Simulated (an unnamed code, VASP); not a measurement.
**Co: VASP beside the unnamed code**

```
Co
1.0
     2.51900    0.00000    0.00000
    -1.25950    2.18152    0.00000
     0.00000    0.00000    4.09100
Co
2
Direct
  0.33333 0.66667 0.25000
  0.66667 0.33333 0.75000
```

Alike in both runs: task single point; functional PBEsol; k mesh 19 × 19 × 10; occupations fermi-dirac, width 0.05 eV; collinear spin.

|  | VASP | unnamed code |
| --- | --- | --- |
| version | VASP 6.6.1 | unnamed code |
| potentials or method | VASP PAW PBE potentials, release 64 (Co), cutoff 520 eV | all-electron LAPW, scalar-relativistic |

```csv
,VASP,unnamed code,unnamed code less VASP
pressure (GPa),-16.6,-16.2,+0.43
"traceless stress, the component that is largest in VASP (GPa)",-0.99,-0.88,+0.108
net moment per atom (μB),1.63,1.64,+0.010
size of the moment on the site where the two differ most (μB),1.66,1.70,+0.040
```

VASP's potentials were made for PBE, not for PBEsol. Site moments also hang on the region over which each program counts them. The unnamed code ran all-electron here, and VASP with PAW potentials.

Run times:

- unnamed code: 122 s of wall time on 1 thread of an Arm Neoverse V1, started by `dft run input.yaml --threads 1 --pin off --max-ram 3072MiB --backend cpu --events-out ev --progress --plain --runs-dir out`.

Each run was timed once on a host shared with other jobs, which can slow it. A time includes anything else that the run computed. The unnamed code was a development build.
